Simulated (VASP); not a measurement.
A run of VASP 6.6.1 is set up as follows.

File POSCAR:

```
WC
1.0
    2.9068629653      0.0000000000      0.0000000000
   -1.4534314827      2.5174171733      0.0000000000
    0.0000000000      0.0000000000      2.8334741838
W C
1 1
Direct
    0.0000000000      0.0000000000      0.0000000000
    0.3333333333      0.6666666667      0.5000000000
```

File INCAR.step1:

```
SYSTEM = WC
ALGO = Normal
EDIFF = 1E-5
ENCUT = 660
GGA = PE
GGA_COMPAT = .FALSE.
ISMEAR = 0
LASPH = .TRUE.
LCHARG = .FALSE.
LREAL = .FALSE.
LWAVE = .TRUE.
NBANDS = 16
NELM = 120
PREC = Accurate
SIGMA = 0.1
```

INCAR.step2

```
SYSTEM = WC
ALGO = Normal
BPARAM = 11.95
CPARAM = 0.0093
EDIFF = 1E-6
ENCUT = 660
GGA_COMPAT = .FALSE.
ISIF = 2
ISMEAR = 0
ISTART = 1
IVDW_NL = 2
LASPH = .TRUE.
LCHARG = .FALSE.
LMIXTAU = .TRUE.
LREAL = .FALSE.
LUSE_VDW = .TRUE.
LWAVE = .FALSE.
METAGGA = R2SCAN
NBANDS = 16
NELM = 120
PREC = Accurate
SIGMA = 0.1
```

Contents of KPOINTS:

```
k-points
0
G
  18 18 14
  0 0 0
```

Potentials or basis: VASP PAW PBE potentials, release 64 (W_sv, C).

Launch:

```bash
$ cat potpaw_PBE.64/W_sv/POTCAR potpaw_PBE.64/C/POTCAR > POTCAR
$ cp INCAR.step1 INCAR
$ mpirun -np 1 vasp_std > vasp.out
$ cp INCAR.step2 INCAR
$ mpirun -np 1 vasp_std > vasp.out
```

Question: What does it give for the band gap on the k mesh?

Answer: Zero (bands 9 and 10 overlap by 1.32 eV).

Question: Predict the pressure.

Answer: 2.2 GPa.

Stress tensor (GPa, compression positive):
```
2.11 0.00 0.00
0.00 2.11 0.00
0.00 0.00 2.40
```

Caveat: the PAW data sets were made with another functional, which shifts forces and pressure a little; spin-orbit coupling is left out, which moves the levels of the heavy elements.

The VASP run behind this (2 atoms in its input) took 4.3 min of wall time on one MPI rank of Intel Xeon 8481C. The host was shared with other jobs, which can slow a run.
